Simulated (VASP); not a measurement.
Input of a VASP 6.6.1 run:

Contents of POSCAR:

```
CuI
1.0
    0.0000000000      3.0120289470      3.1481726554
    3.0120289470      0.0000000000      3.1481726554
    3.0120289470      3.0120289470      0.0000000000
Cu I
1 1
Direct
    0.0000000000      0.0000000000      0.0000000000
    0.2500000000      0.2500000000      0.2500000000
```

The input INCAR.step1:

```
  PREC = Accurate
  ENCUT = 520
  EDIFF = 1E-5
  ISMEAR = 0
  SIGMA = 0.01
  LREAL = False
  LASPH = True
  NELM = 80
  ALGO = Normal
  ISIF = 2
  LWAVE = True
  NBANDS = 16
  GGA = PE
  KPAR = 2
```

Contents of INCAR.step2:

```
  PREC = Accurate
  ENCUT = 520
  EDIFF = 1E-6
  ISMEAR = 0
  SIGMA = 0.01
  LREAL = False
  LASPH = True
  NELM = 80
  ALGO = Normal
  ISIF = 2
  LWAVE = False
  LCHARG = True
  GGA = PE
  LHFCALC = True
  HFSCREEN = 0.2079
  PRECFOCK = Normal
  LVHAR = True
  NBANDS = 16
  ISTART = 1
  KPAR = 2
```

File KPOINTS:

```
Automatic mesh
0
Gamma
  6 6 6
```

Potentials or basis: VASP PAW PBE potentials, release 64 (Cu, I).

Command:

```bash
$ cat potpaw_PBE.64/Cu/POTCAR potpaw_PBE.64/I/POTCAR > POTCAR
$ cp INCAR.step1 INCAR
$ mpirun -np 2 vasp_std > vasp.out
$ cp INCAR.step2 INCAR
$ mpirun -np 2 vasp_std > vasp.out
```

What does it give for the band gap on the k mesh?

2.50 eV.

What does it give for the pressure?

-0.6 GPa.

Stress tensor (GPa, compression positive):
```
-0.33  0.00  0.00
 0.00 -0.33  0.00
 0.00  0.00 -1.14
```

Caveat: the cell differs from its parent crystal (uniaxial z strain +4.5%); the PAW data sets were made with another functional, which shifts forces and pressure a little; spin-orbit coupling is left out, which moves the levels of the heavy elements.

The HSE06 single point behind this (2 atoms in its input) took 79 min of wall time on 2 MPI ranks of Intel Xeon Platinum 8259CL (Skylake/Cascade Lake). The host was shared with other jobs, which can slow a run.
